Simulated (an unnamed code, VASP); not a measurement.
HfH2: VASP beside the unnamed code

The input INCAR:

```
SYSTEM = HfH2
PREC = Accurate
ENCUT = 520
EDIFF = 1E-6
ISMEAR = -1
SIGMA = 0.03
LREAL = .FALSE.
LASPH = .TRUE.
NELM = 60
ALGO = Normal
ISIF = 2
LWAVE = .FALSE.
LCHARG = .FALSE.
NBANDS = 13
```

Contents of KPOINTS:

```
Automatic mesh
0
G
  12 12 12
  0 0 0
```

POSCAR

```
HfH2
1.0
   -1.7618842032      1.7618842032      2.2091940800
    1.7618842032     -1.7618842032      2.2091940800
    1.7618842032      1.7618842032     -2.2091940800
Hf H
1 2
Direct
    0.0000000000      0.0000000000      0.0000000000
    0.7500000000      0.2500000000      0.5000000000
    0.2500000000      0.7500000000      0.5000000000
```

Input for the unnamed code:

```yaml
crystal:
  lattice:
    - [-1.7618842032, 1.7618842032, 2.20919408]
    - [1.7618842032, -1.7618842032, 2.20919408]
    - [1.7618842032, 1.7618842032, -2.20919408]
  atoms:
    - { symbol: Hf, position: [0.0, 0.0, 0.0] }
    - { symbol: H, position: [0.75, 0.25, 0.5] }
    - { symbol: H, position: [0.25, 0.75, 0.5] }
kpoints:
  mp_grid: { grid: [12, 12, 12] }
  band_path:
    path:
      - [0.0, 0.0, 0.0]
      - [0.0, 0.0, 0.5]
      - [0.25, 0.25, 0.25]
      - [0.0, 0.5, 0.0]
      - [0.0, 0.0, 0.0]
      - [0.5, 0.5, -0.5]
      - [0.4090109348, 0.5909890652, -0.4090109348]
      - [-0.4090109348, 0.4090109348, 0.4090109348]
      - [0.0, 0.0, 0.0]
    npoints: 5
scf:
  occupations: { method: fermi_dirac, width: 0.03 }
hamiltonian:
  xc: lda
  pseudopotentials: { kind: all_electron, lapw: { basis_error: 0.0005 } }
output:
  forces: true
  stress: true
  eigenvalues: true
```

Change from the starting cell: volume scaled by 1.04.

Alike in both runs: task single point; functional LDA; k mesh 12 × 12 × 12; occupations fermi-dirac, width 0.03 eV; no spin polarisation.

|  | VASP | unnamed code |
| --- | --- | --- |
| version | VASP 6.6.1 | unnamed code |
| potentials or method | VASP PAW LDA potentials, release 64 (Hf_pv, H), cutoff 520 eV | all-electron LAPW, scalar-relativistic |

VASP gave:

```
pressure (GPa)                                                : -13.3
traceless stress, the component that is largest in VASP (GPa) : -0.28
```

Estimate the unnamed code's values.

pressure (GPa): -13.1; traceless stress, the component that is largest in VASP (GPa): -0.30.

LDA's correlation is that of Perdew and Zunger in VASP and of Perdew and Wang (1992) in the unnamed code. The unnamed code ran all-electron here, and VASP with PAW potentials.

Neither program's run includes spin-orbit coupling.

Cost of the runs:

- unnamed code: 40 s of wall time on 1 thread of an Arm Neoverse V2, started by `dft run input.yaml --threads 1 --pin off --max-ram 4096MiB --backend cpu --events-out ev --progress --plain --runs-dir out`.

Each time is that of a single run on a shared host, so it is rough. A run may also have computed things that aren't shown. The unnamed code was a development build.
